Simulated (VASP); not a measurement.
A run of VASP 6.6.1 is set up as follows.

INCAR

```
PREC = Accurate
ENCUT = 500
EDIFF = 1E-7
ISMEAR = 0
SIGMA = 0.15
LREAL = F
LASPH = T
NELM = 120
ALGO = Normal
ISIF = 3
LWAVE = F
LCHARG = F
GGA = PE
IBRION = 2
NSW = 36
EDIFFG = -0.08
GGA_COMPAT = F
NELMIN = 4
```

The input KPOINTS:

```
Automatic mesh
0
Gamma
  4 4 4
```

The input POSCAR:

```
Ga2SiS
1.0
   -2.2823088400      2.2823088400      3.8410585900
    2.2823088400     -2.2823088400      3.8410585900
    2.2823088400      2.2823088400     -3.8410585900
Ga Si S
2 1 1
Direct
    0.7358938900      0.7358938900      0.0000000000
    0.2641061100      0.2641061100      0.0000000000
    0.0000000000      0.0000000000      0.0000000000
    0.5000000000      0.5000000000      0.0000000000
```

Potentials or basis: VASP PAW PBE potentials, release 64 (Ga_d, Si, S).

The run is started by

```bash
$ cat potpaw_PBE.64/Ga_d/POTCAR potpaw_PBE.64/Si/POTCAR potpaw_PBE.64/S/POTCAR > POTCAR
$ mpirun -np 1 vasp_std > vasp.out
```

(1) Predict the band gap on the k mesh.

(2) Predict the relaxed cell.

(3) Predict the relaxed volume.

(4) What does it give for the space group after relaxing (to 0.1 Å)?

Results:

(1) zero (bands 18 and 19 overlap by 3.96 eV).

(2) a = 6.392 Å, b = 6.392 Å, c = 6.392 Å, α = 147.91°, β = 147.91°, γ = 46.01°.

(3) 18.35 Å³/atom.

(4) I4/mmm (No. 139).

Caveat: the k points lie up to 0.46 Å⁻¹ apart in the final cell, too coarse for converged energies and pressures of a metal; a cell axis changed by over 15 % at a fixed basis, so the end point is rough.

The PBE cell relaxation behind this (4 atoms in its input) took 8.7 min of wall time on one MPI rank of Intel Xeon 8481C. The host was shared with other jobs, which can slow a run.
